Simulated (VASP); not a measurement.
# Sn (Fm-3m) in VASP: relaxation of cell and atoms with r2SCAN

Aim: the relaxation of cell and atoms of Sn with r2SCAN.

All numbers are computed with VASP 6.6.1; they aren't measurements. Logs are shortened: lines on timing, memory, paths and dates and some standing lists are left out, and cuts for length are marked.

### Step 1. The cell of the first run

It takes space group Fm-3m (No. 225, cubic). The conventional cell has a = 4.774 Å, b = 4.774 Å, c = 4.774 Å, α = 90.00°, β = 90.00°, γ = 90.00°. Within 4.4 Å of Sn (site symmetry m-3m) lie 12 Sn at 3.38 Å.

This isn't the form of Sn at room conditions, which is tetragonal (white tin).

### Step 2. Relaxation of cell and atoms, r2SCAN

File POSCAR:

```
Sn
1.0
    0.0000000000      2.3869600267      2.3869600267
    2.3869600267      0.0000000000      2.3869600267
    2.3869600267      2.3869600267      0.0000000000
Sn
1
Direct
    0.0000000000      0.0000000000      0.0000000000
```

File INCAR.step1:

```
SYSTEM = Sn
ALGO = Normal
EDIFF = 1E-4
ENCUT = 600
GGA = PE
ISMEAR = 0
LASPH = .TRUE.
LCHARG = .FALSE.
LREAL = .FALSE.
LWAVE = .TRUE.
NELM = 80
PREC = Accurate
SIGMA = 0.1
```

File INCAR.step2:

```
SYSTEM = Sn
ALGO = Normal
EDIFF = 1E-7
EDIFFG = -0.01
ENCUT = 600
IBRION = 2
ISIF = 3
ISMEAR = 0
ISTART = 1
LASPH = .TRUE.
LCHARG = .FALSE.
LMIXTAU = .TRUE.
LREAL = .FALSE.
LWAVE = .FALSE.
METAGGA = R2SCAN
NELM = 80
NSW = 80
PREC = Accurate
SIGMA = 0.1
```

File KPOINTS:

```
k-points
0
G
  16 16 16
  0 0 0
```

Potentials or basis: VASP PAW PBE potentials, release 64 (Sn_d).

Run with:

```
$ cat potpaw_PBE.64/Sn_d/POTCAR > POTCAR
$ cp INCAR.step1 INCAR
$ mpirun -np 1 vasp_std > vasp.out
$ cp INCAR.step2 INCAR
$ mpirun -np 1 vasp_std > vasp.out
```

OUTCAR:

```text
SYSTEM = Sn
   EDIFF = 1E-7
   EDIFFG = -0.01
   ENCUT = 600
   IBRION = 2
   ISIF = 3
   ISMEAR = 0
   ISTART = 1
   LASPH = .TRUE.
   LREAL = .FALSE.
   METAGGA = R2SCAN
   NELM = 80
   NSW = 80
   PREC = Accurate

 ion  position               nearest neighbor table
   1  0.000  0.000  0.000-

  LATTYP: Found a face centered cubic cell.
 ALAT       =     4.7739200534

  Lattice vectors:

 A1 = (   0.0000000000,   2.3869600267,   2.3869600267)
 A2 = (   2.3869600267,   0.0000000000,   2.3869600267)
 A3 = (   2.3869600267,   2.3869600267,   0.0000000000)

Analysis of symmetry for initial positions (statically):
=====================================================================
 Subroutine PRICEL returns:
 Original cell was already a primitive cell.

 Routine SETGRP: Setting up the symmetry group for a
 face centered cubic supercell.

 Subroutine GETGRP returns: Found 48 space group operations
 (whereof 48 operations were pure point group operations)
 out of a pool of 48 trial point group operations.

The static configuration has the point symmetry O_h .

Analysis of symmetry for dynamics (positions and initial velocities):
=====================================================================
 Subroutine PRICEL returns:
 Original cell was already a primitive cell.

 Routine SETGRP: Setting up the symmetry group for a
 face centered cubic supercell.

 Subroutine GETGRP returns: Found 48 space group operations
 (whereof 48 operations were pure point group operations)
 out of a pool of 48 trial point group operations.

The dynamic configuration has the point symmetry O_h .

 Subroutine INISYM returns: Found 48 space group operations
 (whereof 48 operations are pure point group operations),
 and found     1 'primitive' translations

----------------------------------------------------------------------------------------

                                     Primitive cell

  volume of cell :      27.1998

  direct lattice vectors                    reciprocal lattice vectors
     0.000000000  2.386960027  2.386960027    -0.209471459  0.209471459  0.209471459
     2.386960027  0.000000000  2.386960027     0.209471459 -0.209471459  0.209471459
     2.386960027  2.386960027  0.000000000     0.209471459  0.209471459 -0.209471459

  length of vectors
     3.375671243  3.375671243  3.375671243     0.362815210  0.362815210  0.362815210

  position of ions in fractional coordinates (direct lattice)
     0.000000000  0.000000000  0.000000000

  ion indices of the primitive-cell ions
   primitive index   ion index
                 1           1

----------------------------------------------------------------------------------------

 KPOINTS: k-points

Automatic generation of k-mesh.
 Grid dimensions read from file:
 generate k-points for:   16   16   16

 Generating k-lattice:

  Cartesian coordinates                     Fractional coordinates (reciprocal lattice)
    -0.013091966  0.013091966  0.013091966     0.062500000  0.000000000  0.000000000
     0.013091966 -0.013091966  0.013091966     0.000000000  0.062500000  0.000000000
     0.013091966  0.013091966 -0.013091966     0.000000000  0.000000000  0.062500000

  Length of vectors
     0.022675951  0.022675951  0.022675951

  Shift w.r.t. Gamma in fractional coordinates (k-lattice)
     0.000000000  0.000000000  0.000000000

 Subroutine IBZKPT returns following result:
 ===========================================

 Found    145 irreducible k-points:

 Following reciprocal coordinates:
            Coordinates               Weight
  0.000000  0.000000  0.000000      1.000000
  0.062500  0.000000  0.000000      8.000000
  0.125000  0.000000  0.000000      8.000000
  0.187500  0.000000  0.000000      8.000000
  0.250000  0.000000  0.000000      8.000000
  0.312500  0.000000  0.000000      8.000000
[... 16 lines left out ...]
 -0.125000  0.062500  0.000000     24.000000
 -0.062500  0.062500  0.000000     12.000000
 [... further k-points ...]
   k-points           NKPTS =    145   k-points in BZ     NKDIM =    145   number of bands    NBANDS=     11
   number of dos      NEDOS =    301   number of ions     NIONS =      1
   total plane-waves  NPLWV =  21952
   dimension x,y,z NGX =    28 NGY =   28 NGZ =   28
   dimension x,y,z NGXF=    56 NGYF=   56 NGZF=   56
   ions per type =               1
   NGX,Y,Z   is equivalent  to a cutoff of  13.79, 13.79, 13.79 a.u.
   NGXF,Y,Z  is equivalent  to a cutoff of  27.58, 27.58, 27.58 a.u.
 SYSTEM =  Sn
   PREC   = accura    normal or accurate (medium, high low for compatibility)
   ISTART =      1    job   : 0-new  1-cont  2-samecut
   ICHARG =      0    charge: 1-file 2-atom 10-const
   ISPIN  =      1    spin polarized calculation?
   LNONCOLLINEAR =      F non collinear calculations
   LSORBIT =      F    spin-orbit coupling
   LASPH  =      T    aspherical Exc in radial PAW
   ENCUT  =  600.0 eV  44.10 Ry    6.64 a.u.   6.74  6.74  6.74*2*pi/ulx,y,z
   NELM   =     80;   NELMIN=  2; NELMDL=  0     # of ELM steps
   EDIFF  = 0.1E-06   stopping-criterion for ELM
   LREAL  =      F    real-space projection
   EDIFFG = -.1E-01   stopping-criterion for IOM
   NSW    =     80    number of steps for IOM
   IBRION =      2    ionic relax: 0-MD 1-quasi-New 2-CG
   NFREE  =      1    steps in history (QN), initial steepest desc. (CG)
   ISIF   =      3    stress and relaxation
   ISYM   =      2    0-nonsym 1-usesym 2-fastsym
   POTIM  = 0.5000    time-step for ionic-motion
   TEBEG  =    0.0;   TEEND  =   0.0 temperature during run
   PSTRESS=    0.0 pullay stress
   NELECT =      14.0000    total number of electrons
   NUPDOWN=      -1.0000    fix difference up-down
   EMIN   =  10.00;   EMAX   =-10.00  energy-range for DOS
   EFERMI =   0.00;   METHOD = LEGACY
   ISMEAR =     0;   SIGMA  =   0.10  broadening in eV -4-tet -1-fermi 0-gaus
   EFERMI_NEDOS =   21; number of points for ismear=-14 and -15
   IALGO  =     38    algorithm
   IMIX   =      4    mixing-type and parameters
     AMIX     =   0.40;   BMIX     =  1.00
     AMIX_MAG =   1.60;   BMIX_MAG =  1.00
  volume/ion in A,a.u.               =      27.20       183.55
  Fermi-wavevector in a.u.,A,eV,Ry     =   1.311985  2.479293 23.419789  1.721306
  Thomas-Fermi vector in A             =   2.442409
   LORBIT       =      0    0 simple, 1 ext, 2 COOP (PROOUT), +10 PAW based schemes
   METAGGA = R2SCAN    functional components
   LHFCALC =     F    Hartree Fock is set to
   AEXX    =    0.0000 exact exchange contribution
   IVDW    =     0    specifies the selected vdW correction
   LEPSILON=     F    determine dielectric tensor
   LRPA    =     F    only Hartree local field effects (RPA)
 conjugate gradient relaxation of ions
 non-spin polarized calculation
 Gauss-broadening in eV      SIGMA  =   0.10
  energy-cutoff  :      600.00
  volume of cell :       27.20
 maximum number of plane-waves:       934
   NGX = 13   NGY = 13   NGZ = 13

--------------------------------------- Ionic step        1  -------------------------------------------

 number of electron      14.0000004 magnetization

 Free energy of the ion-electron system (eV)
  ---------------------------------------------------
  ext. energy  EPLUGINS =         0.00000000
  ---------------------------------------------------
  free energy    TOTEN  =       -24.50538187 eV

  energy without entropy =      -24.50227655  energy(sigma->0) =      -24.50382921

------------------------ aborting loop because EDIFF is reached ----------------------------------------

  FORCE on cell =-STRESS in cart. coord.  units (eV):
  Direction    XX          YY          ZZ          XY          YZ          ZX
  --------------------------------------------------------------------------------------
  -------------------------------------------------------------------------------------
  Total        0.0514605      0.0514605      0.0514605      0.0000000     -0.0000000     -0.0000000
  in kB        3.0312319      3.0312319      3.0312319      0.0000000     -0.0000000     -0.0000000
  external PRESSURE =       3.0312319 kB  Pullay stress =       0.0000000 kB

 VOLUME and BASIS-vectors are now :
 -----------------------------------------------------------------------------
  energy-cutoff  :      600.00
  volume of cell :       27.20
      direct lattice vectors                 reciprocal lattice vectors
     0.000000000  2.386960027  2.386960027    -0.209471459  0.209471459  0.209471459
     2.386960027  0.000000000  2.386960027     0.209471459 -0.209471459  0.209471459
     2.386960027  2.386960027  0.000000000     0.209471459  0.209471459 -0.209471459
[... 36 lines left out ...]
 POSITION                                       TOTAL-FORCE (eV/Angst)
 -----------------------------------------------------------------------------------
      0.00000      0.00000      0.00000         0.000000      0.000000      0.000000
 -----------------------------------------------------------------------------------
    total drift:                               -0.000000     -0.000000     -0.000000

  FREE ENERGIE OF THE ION-ELECTRON SYSTEM (eV)
  ---------------------------------------------------
  free  energy   TOTEN  =       -24.5055219524 eV

  energy  without entropy=      -24.5024322521  energy(sigma->0) =      -24.50397710

--------------------------------------- Ionic step        3  -------------------------------------------

 number of electron      14.0000004 magnetization

 Free energy of the ion-electron system (eV)
  ---------------------------------------------------
  ext. energy  EPLUGINS =         0.00000000
  ---------------------------------------------------
  free energy    TOTEN  =       -24.50553458 eV

  energy without entropy =      -24.50244267  energy(sigma->0) =      -24.50398863

 E-fermi :   8.0550     XC(G=0): -11.2409

 val. band max:        8.0400141112   @ k =  -0.3750   0.2500   0.0000
 cond. band min:       8.0644789309   @ k =  -0.3125   0.3125   0.1250
 fundamental gap:      0.0244648197
 Fermi energy:         8.0549723901

 k-point     1 :       0.0000    0.0000    0.0000
  band No.  band energies     occupation
      1     -14.2565      2.00000
      2     -14.2565      2.00000
      3     -14.2565      2.00000
      4     -14.1748      2.00000
      5     -14.1748      2.00000
      6      -3.6666      2.00000
      7      16.1391      0.00000
      8      16.1391      0.00000
      9      16.1391      0.00000
     10      19.2673      0.00000
     11      20.3497      0.00000

 k-point     2 :       0.0625    0.0000    0.0000
  band No.  band energies     occupation
      1     -14.2563      2.00000
      2     -14.2530      2.00000
      3     -14.2530      2.00000
      4     -14.1750      2.00000
      5     -14.1750      2.00000
      6      -3.5818      2.00000
      7      15.1843      0.00000
      8      15.9957      0.00000
      9      15.9957      0.00000
     10      18.7530      0.00000
     11      20.5927      0.00000
[... 295 lines left out ...]
 k-point    24 :      -0.0625    0.0625    0.0000
  band No.  band energies     occupation
      1     -14.2575      2.00000
      2     -14.2488      2.00000
      3     -14.2448      2.00000
      4     -14.1786      2.00000
      5     -14.1715      2.00000
      6      -3.4404      2.00000
      7      14.4323      0.00000
      8      14.8605      0.00000
      9      16.2137      0.00000
     10      18.6241      0.00000
     11      20.5013      0.00000

 [... further k-points ...]
[... 5 lines left out ...]
  --------------------------------------------------------------------------------------
  -------------------------------------------------------------------------------------
  Total        0.0000051      0.0000051      0.0000051     -0.0000000      0.0000000     -0.0000000
  in kB        0.0002975      0.0002975      0.0002975     -0.0000000      0.0000000     -0.0000000
  external PRESSURE =       0.0002975 kB  Pullay stress =       0.0000000 kB

 VOLUME and BASIS-vectors are now :
 -----------------------------------------------------------------------------
  energy-cutoff  :      600.00
  volume of cell :       27.36
      direct lattice vectors                 reciprocal lattice vectors
    -0.000000000  2.391610547  2.391610547    -0.209064139  0.209064139  0.209064139
     2.391610547 -0.000000000  2.391610547     0.209064139 -0.209064139  0.209064139
     2.391610547  2.391610547  0.000000000     0.209064139  0.209064139 -0.209064139

 POSITION                                       TOTAL-FORCE (eV/Angst)
 -----------------------------------------------------------------------------------
      0.00000      0.00000      0.00000         0.000000      0.000000     -0.000000
 -----------------------------------------------------------------------------------
    total drift:                               -0.000000     -0.000000     -0.000000

  FREE ENERGIE OF THE ION-ELECTRON SYSTEM (eV)
  ---------------------------------------------------
  free  energy   TOTEN  =       -24.5055345803 eV

  energy  without entropy=      -24.5024426727  energy(sigma->0) =      -24.50398863

 reached required accuracy - stopping structural energy minimisation
```

It took 3.9 min on 1 thread of Intel Xeon 6975P-C (Granite Rapids), shared host; peak memory 0.21 GiB.

What came out:

```
Free energy                           : -24.5055 eV
Relaxed volume                        : 27.36 Å³/atom
Relaxed cell                          : a = 3.382 Å, b = 3.382 Å, c = 3.382 Å, α = 60.00°, β = 60.00°, γ = 60.00°
Space group after relaxing (to 0.1 Å) : Fm-3m (No. 225)
Energy gained by relaxing             : 0.2 meV/atom
Ionic steps                           : 3
Pressure after relaxing               : 0.0 GPa
Band gap on the k mesh                : zero (bands 7 and 8 overlap by 10.15 eV)
```

The path:
| step | energy change (eV) | largest force (eV/Å) | pressure (GPa) | volume (Å³) |
| --- | --- | --- | --- | --- |
| 1 | 0.0000 | 0.0000 | 0.30 | 27.20 |
| 2 | -0.0001 | 0.0000 | -0.09 | 27.40 |
| 3 | -0.0002 | 0.0000 | 0.00 | 27.36 |

Final structure:
```xyz
1
Lattice="0.0000 2.3916 2.3916 2.3916 0.0000 2.3916 2.3916 2.3916 0.0000" Properties=species:S:1:pos:R:3 pbc="T T T"
Sn    0.0000    0.0000    0.0000
```

Levels at points of the mesh, in eV from the Fermi level:
```
           k point  band 3  band 4  band 5  band 6  band 7  band 8  band 9  band 10  band 11
(0.00, 0.00, 0.00)  -22.31  -22.23  -22.23  -11.72    8.08    8.08    8.08    11.21    12.29
(0.50, 0.00, 0.00)  -22.30  -22.15  -22.15   -7.11   -4.93    6.04    6.04    10.74    10.77
(0.50, 0.50, 0.00)  -22.15  -22.13  -22.13   -5.03   -3.95    2.10    2.10     5.91     5.94
```

Caveat: the PAW data sets were made with another functional, which shifts forces and pressure a little; spin-orbit coupling is left out, which moves the levels of the heavy elements. Zero-point motion and thermal expansion aren't in these numbers.

The gap in the log of VASP goes by the Fermi energy; the results here count the filled bands.